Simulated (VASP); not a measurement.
BaTiO3:

```
CELL_PARAMETERS angstrom
4.01925 0.00000 0.00000
0.00000 4.01925 0.00000
0.00000 0.00000 4.01925
ATOMIC_POSITIONS crystal
Ba 0.50000 0.50000 0.50000
Ti 0.00000 0.00000 0.00000
O 0.50000 0.00000 0.00000
O 0.00000 0.50000 0.00000
O 0.00000 0.00000 0.50000
```

| Item | Value |
| --- | --- |
| Program | VASP 6.6.1 |
| Task | relaxation of cell and atoms |
| Functional | LDA |
| Potentials or basis | VASP PAW LDA potentials, release 64 (Ba_sv, Ti_sv, O) |
| Cutoff | 600 eV |
| k mesh | 8 × 8 × 8 |
| Occupations | gaussian, width 0.02 eV |
| Spin | no spin polarisation |

At the start: pressure -9.0 GPa; volume 12.99 Å³/atom.

Task: How do energy, volume and symmetry change on relaxing?

Result: Over 6 steps the energy falls by 19.6 meV/atom and the volume is 12.32 Å³/atom (-5.1 %); space group Pm-3m (No. 221, to 0.1 Å) before and after.

Step by step:
| step | energy change (eV) | largest force (eV/Å) | pressure (GPa) | volume (Å³) |
| --- | --- | --- | --- | --- |
| 1 | 0.0000 | 0.0000 | -9.01 | 64.93 |
| 2 | 0.0210 | 0.0000 | 12.12 | 58.31 |
| 3 | -0.0978 | 0.0000 | -0.11 | 61.65 |
| 4 | -0.0978 | 0.0000 | 0.09 | 61.58 |
| 5 | -0.0978 | 0.0000 | -0.08 | 61.64 |
| 6 | -0.0978 | 0.0000 | 0.00 | 61.61 |

Final structure:
```
Ba Ti O
1.0
     3.94967    0.00000    0.00000
     0.00000    3.94967    0.00000
     0.00000    0.00000    3.94967
Ba Ti O
1 1 3
Direct
  0.50000 0.50000 0.50000
  0.00000 0.00000 0.00000
  0.50000 0.00000 0.00000
  0.00000 0.50000 0.00000
  0.00000 0.00000 0.50000
```

The LDA cell relaxation behind this (5 atoms in its input) took 3.2 min (wall time) on one MPI rank of Intel Xeon 8481C. The command was `mpirun -np 1 vasp_std > vasp.out`. The host was shared, so the time is rough.
